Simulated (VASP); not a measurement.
# ZrB2 (P-1) in VASP: notebook

The runs below take ZrB2 through electric field gradients, with LDA.

All numbers are computed with VASP 6.6.1; they aren't measurements. Logs are shortened: lines on timing, memory, paths and dates and some standing lists are left out, and cuts for length are marked.

### 1 The cell of the first run

The typed cell holds 3 atoms: a = 3.165 Å, b = 3.179 Å, c = 3.520 Å, α = 90.21°, β = 90.57°, γ = 120.43°.

### 2 Electric field gradients, LDA (equal xy, yz and zx shear strains of -1 %)

INCAR reads:

```
SYSTEM = ZrB2
ALGO = Normal ; EDIFF = 1E-8
ENCUT = 520 ; ISIF = 2
ISMEAR = -1 ; LASPH = .TRUE.
LCHARG = .FALSE. ; LEFG = .TRUE.
LREAL = .FALSE. ; LWAVE = .FALSE.
NBANDS = 16 ; NELM = 60
PREC = Accurate ; SIGMA = 0.03
```

KPOINTS reads:

```
k-points
0
G
  13 13 10
  0 0 0
```

POSCAR reads:

```
ZrB2
1.0
    3.1649998255     -0.0158249991     -0.0158249991
   -1.5962047641      2.7488827515     -0.0057923517
   -0.0176000000     -0.0176000000      3.5200000000
Zr B
1 2
Direct
    0.0000000000      0.0000000000      0.0000000000
    0.3333333333      0.6666666667      0.5000000000
    0.6666666667      0.3333333333      0.5000000000
```

Potentials or basis: VASP PAW LDA potentials, release 64 (Zr_sv, B).

Launch:

```bash
cat potpaw_LDA.64/Zr_sv/POTCAR potpaw_LDA.64/B/POTCAR > POTCAR
mpirun -np 1 vasp_std > vasp.out
```

OUTCAR:

```text
SYSTEM = ZrB2
   EDIFF = 1E-8
   ENCUT = 520
   ISIF = 2
   ISMEAR = -1
   LASPH = .TRUE.
   LREAL = .FALSE.
   NELM = 60
   PREC = Accurate

 ion  position               nearest neighbor table
   1  0.000  0.000  0.000-   3 2.51   2 2.51   3 2.52   2 2.52   2 2.54   3 2.54   2 2.55   3 2.55
                             2 2.55   3 2.55   3 2.55   2 2.55
   2  0.333  0.667  0.500-   3 1.82   3 1.83   3 1.84   1 2.51   1 2.52   1 2.54   1 2.55   1 2.55
                             1 2.55
   3  0.667  0.333  0.500-   2 1.82   2 1.83   2 1.84   1 2.51   1 2.52   1 2.54   1 2.55   1 2.55
                             1 2.55

  LATTYP: Found a triclinic cell.
 ALAT       =     3.1513790525
 B/A-ratio  =     1.7320508075
 C/A-ratio  =     2.3094973547
 COS(alpha) =     0.0022621097
 COS(beta)  =     0.4433861712
 COS(gamma) =     0.8635100504

  Lattice vectors:

 A1 = (   1.5687950614,   2.7330577524,  -0.0216173508)
 A2 = (   4.7337948869,   2.7172327533,  -0.0374423499)
 A3 = (  -3.1748095282,   5.5153655030,  -3.5315847034)

Analysis of symmetry for initial positions (statically):
=====================================================================
 Subroutine PRICEL returns:
 Original cell was already a primitive cell.

 Routine SETGRP: Setting up the symmetry group for a
 triclinic supercell.

 Subroutine GETGRP returns: Found  2 space group operations
 (whereof  2 operations were pure point group operations)
 out of a pool of  2 trial point group operations.

The static configuration has the point symmetry S_2 .

Analysis of symmetry for dynamics (positions and initial velocities):
=====================================================================
 Subroutine PRICEL returns:
 Original cell was already a primitive cell.

 Routine SETGRP: Setting up the symmetry group for a
 triclinic supercell.

 Subroutine GETGRP returns: Found  2 space group operations
 (whereof  2 operations were pure point group operations)
 out of a pool of  2 trial point group operations.

The dynamic configuration has the point symmetry S_2 .

 Subroutine INISYM returns: Found  2 space group operations
 (whereof  2 operations are pure point group operations),
 and found     1 'primitive' translations

----------------------------------------------------------------------------------------

                                     Primitive cell

  volume of cell :      30.5343

  direct lattice vectors                    reciprocal lattice vectors
     3.164999825 -0.015824999 -0.015824999     0.316888377  0.184014121  0.002504512
    -1.596204764  2.748882752 -0.005792352     0.001833430  0.364852648  0.001833430
    -0.017600000 -0.017600000  3.520000000     0.001427664  0.001427664  0.284105186

  length of vectors
     3.165078950  3.178719802  3.520087999     0.366450150  0.364861861  0.284112360

  position of ions in fractional coordinates (direct lattice)
     0.000000000  0.000000000  0.000000000
     0.333333333  0.666666667  0.500000000
     0.666666667  0.333333333  0.500000000

  ion indices of the primitive-cell ions
   primitive index   ion index
                 1           1
                 2           2
                 3           3

----------------------------------------------------------------------------------------

 KPOINTS: k-points

Automatic generation of k-mesh.
 Grid dimensions read from file:
 generate k-points for:   13   13   10

 Generating k-lattice:

  Cartesian coordinates                     Fractional coordinates (reciprocal lattice)
     0.024376029  0.014154932  0.000192655     0.076923077  0.000000000  0.000000000
     0.000141033  0.028065588  0.000141033     0.000000000  0.076923077  0.000000000
     0.000142766  0.000142766  0.028410519     0.000000000 -0.000000000  0.100000000

  Length of vectors
     0.028188473  0.028066297  0.028411236

  Shift w.r.t. Gamma in fractional coordinates (k-lattice)
     0.000000000  0.000000000  0.000000000

 Subroutine IBZKPT returns following result:
 ===========================================

 Found    846 irreducible k-points:

 Following reciprocal coordinates:
            Coordinates               Weight
  0.000000  0.000000  0.000000      1.000000
  0.076923 -0.000000 -0.000000      2.000000
  0.153846 -0.000000  0.000000      2.000000
  0.230769  0.000000  0.000000      2.000000
  0.307692 -0.000000  0.000000      2.000000
  0.384615 -0.000000 -0.000000      2.000000
[... 16 lines left out ...]
  0.153846  0.153846  0.000000      2.000000
  0.230769  0.153846  0.000000      2.000000
 [... further k-points ...]
   k-points           NKPTS =    846   k-points in BZ     NKDIM =    846   number of bands    NBANDS=     16
   number of dos      NEDOS =    301   number of ions     NIONS =      3
   total plane-waves  NPLWV =  16128
   dimension x,y,z NGX =    24 NGY =   24 NGZ =   28
   dimension x,y,z NGXF=    48 NGYF=   48 NGZF=   56
   ions per type =               1   2
   NGX,Y,Z   is equivalent  to a cutoff of  12.61, 12.55, 13.22 a.u.
   NGXF,Y,Z  is equivalent  to a cutoff of  25.21, 25.10, 26.45 a.u.
 SYSTEM =  ZrB2
   PREC   = accura    normal or accurate (medium, high low for compatibility)
   ISTART =      0    job   : 0-new  1-cont  2-samecut
   ICHARG =      2    charge: 1-file 2-atom 10-const
   ISPIN  =      1    spin polarized calculation?
   LNONCOLLINEAR =      F non collinear calculations
   LSORBIT =      F    spin-orbit coupling
   LASPH  =      T    aspherical Exc in radial PAW
   ENCUT  =  520.0 eV  38.22 Ry    6.18 a.u.   5.88  5.91  6.55*2*pi/ulx,y,z
   NELM   =     60;   NELMIN=  2; NELMDL= -5     # of ELM steps
   EDIFF  = 0.1E-07   stopping-criterion for ELM
   LREAL  =      F    real-space projection
   EDIFFG = 0.1E-06   stopping-criterion for IOM
   NSW    =      0    number of steps for IOM
   IBRION =     -1    ionic relax: 0-MD 1-quasi-New 2-CG
   NFREE  =      0    steps in history (QN), initial steepest desc. (CG)
   ISIF   =      2    stress and relaxation
   ISYM   =      2    0-nonsym 1-usesym 2-fastsym
   POTIM  = 0.5000    time-step for ionic-motion
   TEBEG  =    0.0;   TEEND  =   0.0 temperature during run
   PSTRESS=    0.0 pullay stress
   NELECT =      18.0000    total number of electrons
   NUPDOWN=      -1.0000    fix difference up-down
   EMIN   =  10.00;   EMAX   =-10.00  energy-range for DOS
   EFERMI =   0.00;   METHOD = LEGACY
   ISMEAR =    -1;   SIGMA  =   0.03  broadening in eV -4-tet -1-fermi 0-gaus
   EFERMI_NEDOS =   21; number of points for ismear=-14 and -15
   IALGO  =     38    algorithm
   IMIX   =      4    mixing-type and parameters
     AMIX     =   0.40;   BMIX     =  1.00
     AMIX_MAG =   1.60;   BMIX_MAG =  1.00
  volume/ion in A,a.u.               =      10.18        68.69
  Fermi-wavevector in a.u.,A,eV,Ry     =   1.372681  2.593991 25.636826  1.884254
  Thomas-Fermi vector in A             =   2.498266
   LORBIT       =      0    0 simple, 1 ext, 2 COOP (PROOUT), +10 PAW based schemes
   GGA     = CA    functional components
   LHFCALC =     F    Hartree Fock is set to
   AEXX    =    0.0000 exact exchange contribution
   IVDW    =     0    specifies the selected vdW correction
   LEPSILON=     F    determine dielectric tensor
   LRPA    =     F    only Hartree local field effects (RPA)
 non-spin polarized calculation
  energy-cutoff  :      520.00
  volume of cell :       30.53
 maximum number of plane-waves:       841
   NGX = 11   NGY = 11   NGZ = 13

 number of electron      18.0000000 magnetization

 Free energy of the ion-electron system (eV)
  ---------------------------------------------------
  ext. energy  EPLUGINS =         0.00000000
  ---------------------------------------------------
  free energy    TOTEN  =       -27.45785312 eV

  energy without entropy =      -27.45672141  energy(sigma->0) =      -27.45728726

 E-fermi :  10.6390     XC(G=0): -12.6188

 val. band max:       10.6361165624   @ k =  -0.3077   0.4615  -0.0000
 cond. band min:      10.6394729179   @ k =   0.0769  -0.0769   0.3000
 fundamental gap:      0.0033563555
 Fermi energy:        10.6390230962

 k-point     1 :       0.0000    0.0000    0.0000
  band No.  band energies     occupation
      1     -37.7818      2.00000
      2     -16.1282      2.00000
      3     -15.5671      2.00000
      4     -15.5478      2.00000
      5      -2.0514      2.00000
      6       7.8283      2.00000
[... 8 lines left out ...]
     15      15.6796      0.00000
     16      15.8014      0.00000

 k-point     2 :       0.0769   -0.0000   -0.0000
  band No.  band energies     occupation
      1     -37.7748      2.00000
      2     -16.1178      2.00000
      3     -15.6105      2.00000
      4     -15.5785      2.00000
      5      -1.9313      2.00000
      6       7.5876      2.00000
[... 8 lines left out ...]
     15      16.2307      0.00000
     16      16.4743      0.00000

 k-point     3 :       0.1538   -0.0000    0.0000
  band No.  band energies     occupation
      1     -37.7551      2.00000
      2     -16.0890      2.00000
      3     -15.7748      2.00000
      4     -15.6162      2.00000
      5      -1.5836      2.00000
      6       6.7586      2.00000
[... 8 lines left out ...]
     15      17.2875      0.00000
     16      17.4036      0.00000

 k-point     4 :       0.2308    0.0000    0.0000
  band No.  band energies     occupation
      1     -37.7273      2.00000
      2     -16.0482      2.00000
      3     -15.9997      2.00000
      4     -15.6680      2.00000
      5      -1.0398      2.00000
      6       5.7227      2.00000
[... 8 lines left out ...]
     15      17.4528      0.00000
     16      19.0298      0.00000
[... 324 lines left out ...]
 k-point    22 :       0.0769    0.1538    0.0000
  band No.  band energies     occupation
      1     -37.7380      2.00000
      2     -16.0638      2.00000
      3     -15.9137      2.00000
      4     -15.6497      2.00000
      5      -1.2530      2.00000
      6       6.1429      2.00000
[... 8 lines left out ...]
     15      17.1181      0.00000
     16      18.0550      0.00000

 k-point    23 :       0.1538    0.1538    0.0000
  band No.  band energies     occupation
      1     -37.7132      2.00000
      2     -16.0841      2.00000
      3     -16.0273      2.00000
      4     -15.7229      2.00000
      5      -0.7239      2.00000
      6       5.4384      2.00000
[... 8 lines left out ...]
     15      17.6146      0.00000
     16      18.7525      0.00000

 k-point    24 :       0.2308    0.1538    0.0000
  band No.  band energies     occupation
      1     -37.6868      2.00000
      2     -16.2519      2.00000
      3     -15.9885      2.00000
      4     -15.8073      2.00000
      5      -0.0310      2.00000
      6       4.6249      2.00000
[... 8 lines left out ...]
     15      17.7787      0.00000
     16      19.7952      0.00000

 [... further k-points ...]

------------------------ aborting loop because EDIFF is reached ----------------------------------------

  FORCE on cell =-STRESS in cart. coord.  units (eV):
  Direction    XX          YY          ZZ          XY          YZ          ZX
  --------------------------------------------------------------------------------------
  -------------------------------------------------------------------------------------
  Total       -1.3624220     -1.3608981     -1.1183289      0.4921619      0.4877696      0.4876648
  in kB      -71.4881768    -71.4082177    -58.6802737     25.8244196     25.5939497     25.5884536
  external PRESSURE =     -67.1922227 kB  Pullay stress =       0.0000000 kB

 VOLUME and BASIS-vectors are now :
 -----------------------------------------------------------------------------
  energy-cutoff  :      520.00
  volume of cell :       30.53
      direct lattice vectors                 reciprocal lattice vectors
     3.164999825 -0.015824999 -0.015824999     0.316888377  0.184014121  0.002504512
    -1.596204764  2.748882752 -0.005792352     0.001833430  0.364852648  0.001833430
    -0.017600000 -0.017600000  3.520000000     0.001427664  0.001427664  0.284105186

 POSITION                                       TOTAL-FORCE (eV/Angst)
 -----------------------------------------------------------------------------------
      0.00000      0.00000      0.00000        -0.000000      0.000000      0.000000
     -0.01794      1.81851      1.75086        -0.021938      0.001636     -0.001395
      1.56913      0.89694      1.74752         0.021938     -0.001636      0.001395
 -----------------------------------------------------------------------------------
    total drift:                               -0.000000      0.000000      0.000000

  FREE ENERGIE OF THE ION-ELECTRON SYSTEM (eV)
  ---------------------------------------------------
  free  energy   TOTEN  =       -27.4578531152 eV

  energy  without entropy=      -27.4567214070  energy(sigma->0) =      -27.45728726

 Electric field gradients (V/A^2)
---------------------------------------------------------------------
 ion       V_xx      V_yy      V_zz      V_xy      V_xz      V_yz
---------------------------------------------------------------------
   1     -22.288   -22.263    44.551    -5.273   -10.816   -10.812
   2      -0.865    -0.862     1.727    -0.505    -0.368    -0.368
   3      -0.865    -0.862     1.727    -0.505    -0.368    -0.368
---------------------------------------------------------------------

 Electric field gradients after diagonalization (V/A^2)
 (convention: |V_zz| > |V_xx| > |V_yy|)
----------------------------------------------------------------------
 ion       V_xx      V_yy      V_zz     asymmetry (V_yy - V_xx)/ V_zz
----------------------------------------------------------------------
   1     -30.658   -17.002    47.661       0.287
   2      -1.454    -0.359     1.812       0.604
   3      -1.454    -0.359     1.812       0.604
----------------------------------------------------------------------

           NMR quadrupolar parameters

 Cq : quadrupolar parameter    Cq=e*Q*V_zz/h
 eta: asymmetry parameters     (V_yy - V_xx)/ V_zz
 Q  : nuclear electric quadrupole moment in mb (millibarn)
----------------------------------------------------------------------
 ion       Cq(MHz)       eta       Q (mb)
----------------------------------------------------------------------
   1       0.115       0.287       1.000
   2       0.004       0.604       1.000
   3       0.004       0.604       1.000
----------------------------------------------------------------------
```

Wall time 1.9 min (1 thread of Intel Xeon 6975P-C (Granite Rapids), shared host); peak memory 0.47 GiB.

What came out:

```
Free energy                             : -27.4579 eV
Pressure                                : -6.7 GPa
Largest force                           : 0.022 eV/Å
Band gap on the k mesh                  : zero (bands 9 and 10 overlap by 0.89 eV)
Largest electric field gradient by atom : Zr +47.7; B +1.8 V/Å²
```

Forces on the atoms (eV/Å):
```
Zr   0.000  0.000  0.000
B   -0.022  0.002 -0.001
B    0.022 -0.002  0.001
```

Stress tensor (GPa, compression positive):
```
-7.15  2.58  2.56
 2.58 -7.14  2.56
 2.56  2.56 -5.87
```

Levels at points of the mesh, in eV from the Fermi level:
```csv
k point,band 7,band 8,band 9,band 10,band 11,band 12
"(0.00, 0.00, 0.00)",-2.72,-2.68,-2.37,3.26,3.30,4.07
"(0.00, 0.00, 0.50)",-1.09,-1.04,0.16,0.22,0.58,0.74
```

Electric field gradients, principal values (V/Å²):
| atom | least | middle | greatest (by size) |
| --- | --- | --- | --- |
| 1 Zr | -17.002 | -30.658 | 47.661 |
| 2 B | -0.359 | -1.454 | 1.812 |
| 3 B | -0.359 | -1.454 | 1.812 |

Caveat: the cell differs from its parent crystal (equal xy, yz and zx shear strains of -1 %); the cell stands under tension; without QUAD_EFG the Cq values of the log hold for a quadrupole moment of 1 mb, not for the nuclei.

[end of part 1 of 2]
